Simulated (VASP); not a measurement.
# Pt in VASP: single point with PBE

Aim: the single point of Pt with PBE.

All numbers are computed with VASP 6.6.1; they aren't measurements. Logs are shortened: lines on timing, memory, paths and dates and some standing lists are left out, and cuts for length are marked.

## Step 1: The cell of the first run

The cell holds a sheet with vacuum, 1 atom: a = 2.517 Å, b = 2.526 Å, c = 23.800 Å, α = 90.00°, β = 90.00°, γ = 90.00°.

The cell was generated, and may not be a known phase.

## Step 2: Single point, PBE

Input file INCAR:

```
PREC = Accurate
ENCUT = 400
EDIFF = 1E-6
ISMEAR = 0
SIGMA = 0.1
LREAL = False
LASPH = True
NELM = 120
ALGO = Normal
ISIF = 2
LWAVE = False
LCHARG = False
LDIPOL = True
IDIPOL = 3
DIPOL = 0.5 0.5 0.294
GGA = PE
NBANDS = 11
GGA_COMPAT = False
NELMDL = -8
```

Input file KPOINTS:

```
Automatic mesh
0
Gamma
  8 6 1
```

Input file POSCAR:

```
Pt
1.0
    2.5171941276      0.0000000000      0.0000000000
    0.0000000000      2.5261121274      0.0000000000
    0.0000000000      0.0000000000     23.8000000000
Pt
1
Direct
    0.0000000000      0.5000000000      0.2941176471
```

Potentials or basis: VASP PAW PBE potentials, release 64 (Pt).

Started as:

```sh
$ cat potpaw_PBE.64/Pt/POTCAR > POTCAR
$ mpirun -np 1 vasp_std > vasp.out
```

OUTCAR:

```text
PREC = Accurate
   ENCUT = 400
   EDIFF = 1E-6
   ISMEAR = 0
   LREAL = False
   LASPH = True
   NELM = 120
   ISIF = 2
   GGA = PE
   NELMDL = -8

 ion  position               nearest neighbor table
   1  0.000  0.500  0.294-

  LATTYP: Found a simple orthorhombic cell.
 ALAT       =     2.5171941276
 B/A-ratio  =     1.0035428335
 C/A-ratio  =     9.4549720020

  Lattice vectors:

 A1 = (   2.5171941276,   0.0000000000,   0.0000000000)
 A2 = (   0.0000000000,   2.5261121274,   0.0000000000)
 A3 = (   0.0000000000,   0.0000000000,  23.8000000000)

Analysis of symmetry for initial positions (statically):
=====================================================================
 Subroutine PRICEL returns:
 Original cell was already a primitive cell.

 Routine SETGRP: Setting up the symmetry group for a
 simple orthorhombic supercell.

 Subroutine GETGRP returns: Found  8 space group operations
 (whereof  4 operations were pure point group operations)
 out of a pool of  8 trial point group operations.

The static configuration has the point symmetry C_2v.
 The point group associated with its full space group is D_2h.

Analysis of symmetry for dynamics (positions and initial velocities):
=====================================================================
 Subroutine PRICEL returns:
 Original cell was already a primitive cell.

 Routine SETGRP: Setting up the symmetry group for a
 simple orthorhombic supercell.

 Subroutine GETGRP returns: Found  8 space group operations
 (whereof  4 operations were pure point group operations)
 out of a pool of  8 trial point group operations.

The dynamic configuration has the point symmetry C_2v.
 The point group associated with its full space group is D_2h.

 Subroutine INISYM returns: Found  8 space group operations
 (whereof  4 operations are pure point group operations),
 and found     1 'primitive' translations

----------------------------------------------------------------------------------------

                                     Primitive cell

  volume of cell :     151.3374

  direct lattice vectors                    reciprocal lattice vectors
     2.517194128  0.000000000  0.000000000     0.397267731  0.000000000  0.000000000
     0.000000000  2.526112127  0.000000000     0.000000000  0.395865247  0.000000000
     0.000000000  0.000000000 23.800000000     0.000000000  0.000000000  0.042016807

  length of vectors
     2.517194128  2.526112127 23.800000000     0.397267731  0.395865247  0.042016807

  position of ions in fractional coordinates (direct lattice)
     0.000000000  0.500000000  0.294117647

  ion indices of the primitive-cell ions
[... 84 lines left out ...]
   ISMEAR =     0;   SIGMA  =   0.10  broadening in eV -4-tet -1-fermi 0-gaus
   EFERMI_NEDOS =   21; number of points for ismear=-14 and -15
   IALGO  =     38    algorithm
   IMIX   =      4    mixing-type and parameters
     AMIX     =   0.40;   BMIX     =  1.00
     AMIX_MAG =   1.60;   BMIX_MAG =  1.00
  volume/ion in A,a.u.               =     151.34      1021.28
  Fermi-wavevector in a.u.,A,eV,Ry     =   0.661850  1.250715  5.959965  0.438045
  Thomas-Fermi vector in A             =   1.734737
   LORBIT       =      0    0 simple, 1 ext, 2 COOP (PROOUT), +10 PAW based schemes
   GGA     = PE    functional components
   LHFCALC =     F    Hartree Fock is set to
   AEXX    =    0.0000 exact exchange contribution
   IVDW    =     0    specifies the selected vdW correction
   LEPSILON=     F    determine dielectric tensor
   LRPA    =     F    only Hartree local field effects (RPA)
 non-spin polarized calculation
 Gauss-broadening in eV      SIGMA  =   0.10
  energy-cutoff  :      400.00
  volume of cell :      151.34
 maximum number of plane-waves:      2784
   NGX =  9   NGY =  9   NGZ = 77

 dipolmoment           0.000000      0.000000      0.000009 electrons x Angstroem

 number of electron      10.0000008 magnetization

 dipolmoment           0.000000      0.000000     -0.000001 electrons x Angstroem

 Free energy of the ion-electron system (eV)
  ---------------------------------------------------
  ext. energy  EPLUGINS =         0.00000000
  ---------------------------------------------------
  free energy    TOTEN  =        -4.73120867 eV

  energy without entropy =       -4.72605076  energy(sigma->0) =       -4.72862971

 E-fermi :  -4.5302     XC(G=0):  -2.0756

 val. band max:       -4.6645516897   @ k =   0.1250   0.1667   0.0000
 cond. band min:      -4.5227824415   @ k =   0.0000   0.0000   0.0000
 fundamental gap:      0.1417692482
 Fermi energy:        -4.5302037488

 k-point     1 :       0.0000    0.0000    0.0000
  band No.  band energies     occupation
      1     -11.5416      2.00000
      2     -10.3005      2.00000
      3      -6.7832      2.00000
      4      -4.5228      0.91641
      5      -4.4822      0.49706
      6      -3.4957      0.00000
      7      -2.7274      0.00000
      8       1.3942      0.00000
      9       1.7894      0.00000
     10       1.8442      0.00000
     11       2.7221      0.00000
[... 253 lines left out ...]
 k-point    20 :       0.5000    0.5000    0.0000
  band No.  band energies     occupation
      1     -10.3356      2.00000
      2      -7.4376      2.00000
      3      -7.3954      2.00000
      4      -4.7073      1.98772
      5      -1.5579      0.00000
      6       3.4115      0.00000
      7       3.4295      0.00000
      8       8.1437      0.00000
      9       8.4408      0.00000
     10       9.0088      0.00000
     11      10.6094      0.00000

------------------------ aborting loop because EDIFF is reached ----------------------------------------

 vacuum level on the upper side and lower side of the slab       (xc-potential included)        -0.188        -0.185

  FORCE on cell =-STRESS in cart. coord.  units (eV):
  Direction    XX          YY          ZZ          XY          YZ          ZX
  --------------------------------------------------------------------------------------
  -------------------------------------------------------------------------------------
  Total       -0.0632944     -0.1141744     -0.0121066      0.0000000      0.0000000      0.0000000
  in kB       -0.6700848     -1.2087405     -0.1281696      0.0000000      0.0000000      0.0000000
  external PRESSURE =      -0.6689983 kB  Pullay stress =       0.0000000 kB

 VOLUME and BASIS-vectors are now :
 -----------------------------------------------------------------------------
  energy-cutoff  :      400.00
  volume of cell :      151.34
      direct lattice vectors                 reciprocal lattice vectors
     2.517194128  0.000000000  0.000000000     0.397267731  0.000000000  0.000000000
     0.000000000  2.526112127  0.000000000     0.000000000  0.395865247  0.000000000
     0.000000000  0.000000000 23.800000000     0.000000000  0.000000000  0.042016807

 POSITION                                       TOTAL-FORCE (eV/Angst)
 -----------------------------------------------------------------------------------
      0.00000      1.26306      7.00000         0.000000      0.000000      0.000000
 -----------------------------------------------------------------------------------
    total drift:                                0.000000      0.000000      0.000010

  FREE ENERGIE OF THE ION-ELECTRON SYSTEM (eV)
  ---------------------------------------------------
  free  energy   TOTEN  =        -4.7312086678 eV

  energy  without entropy=       -4.7260507586  energy(sigma->0) =       -4.72862971

 vacuum level on the upper side and lower side of the slab         1.545         1.546
```

OSZICAR:

```text
N       E                     dE             d eps       ncg     rms          rms(c)
DAV:   1     0.574477711806E+02    0.57448E+02   -0.29403E+03   440   0.521E+02
DAV:   2    -0.282050096077E+01   -0.60268E+02   -0.53669E+02   721   0.102E+02
DAV:   3    -0.503521650641E+01   -0.22147E+01   -0.21309E+01   582   0.261E+01
DAV:   4    -0.505268986617E+01   -0.17473E-01   -0.17451E-01   506   0.246E+00
DAV:   5    -0.505303062510E+01   -0.34076E-03   -0.34075E-03   554   0.384E-01
DAV:   6    -0.505304004612E+01   -0.94210E-05   -0.94210E-05   550   0.583E-02
DAV:   7    -0.505304035834E+01   -0.31222E-06   -0.31228E-06   533   0.978E-03
DAV:   8    -0.505304037009E+01   -0.11749E-07   -0.11667E-07   340   0.190E-03    0.783E+00
DAV:   9    -0.475536119667E+01    0.29768E+00   -0.11302E+00   494   0.688E+00    0.448E+00
DAV:  10    -0.473380564951E+01    0.21556E-01   -0.10764E-01   475   0.205E+00    0.167E+00
DAV:  11    -0.473121200868E+01    0.25936E-02   -0.85159E-03   481   0.632E-01    0.244E-01
DAV:  12    -0.473113849044E+01    0.73518E-04   -0.14013E-04   528   0.772E-02    0.278E-02
DAV:  13    -0.473116502115E+01   -0.26531E-04   -0.19354E-05   502   0.245E-02    0.174E-02
DAV:  14    -0.473118166348E+01   -0.16642E-04   -0.20092E-06   532   0.892E-03    0.557E-03
DAV:  15    -0.473119237159E+01   -0.10708E-04   -0.71093E-07   502   0.393E-03    0.739E-04
DAV:  16    -0.473119759869E+01   -0.52271E-05   -0.15998E-07   529   0.168E-03    0.563E-04
DAV:  17    -0.473120518696E+01   -0.75883E-05   -0.49826E-07   502   0.226E-03    0.333E-04
DAV:  18    -0.473120786883E+01   -0.26819E-05   -0.10582E-07   540   0.975E-04    0.206E-04
DAV:  19    -0.473120866780E+01   -0.79898E-06   -0.10009E-08   515   0.422E-04
   1 F= -.47312087E+01 E0= -.47286297E+01  d E =-.515791E-02
```

stdout:

```text
POSCAR found type information on POSCAR Pt
 POSCAR found :  1 types and       1 ions
 scaLAPACK will be used
 LDA part: xc-table for (Slater+PW92), standard interpolation
 POSCAR, INCAR and KPOINTS ok, starting setup
 FFT: planning ... GRIDC
 FFT: planning ... GRID_SOFT
 FFT: planning ... GRID
 WAVECAR not read
 entering main loop
```

Run time: 15 s. Hardware: 1 thread of Intel Xeon 8481C, shared host; peak memory 0.19 GiB.

What came out:

| Property | Result |
| --- | --- |
| Free energy | -4.7312 eV |
| Band gap on the k mesh | zero (bands 5 and 6 overlap by 3.73 eV) |

Caveat: the k points lie up to 0.41 Å⁻¹ apart, too coarse for converged energies and pressures of a metal; spin-orbit coupling is left out, which moves the levels of the heavy elements.

The gap in the log of VASP goes by the Fermi energy; the results here count the filled bands.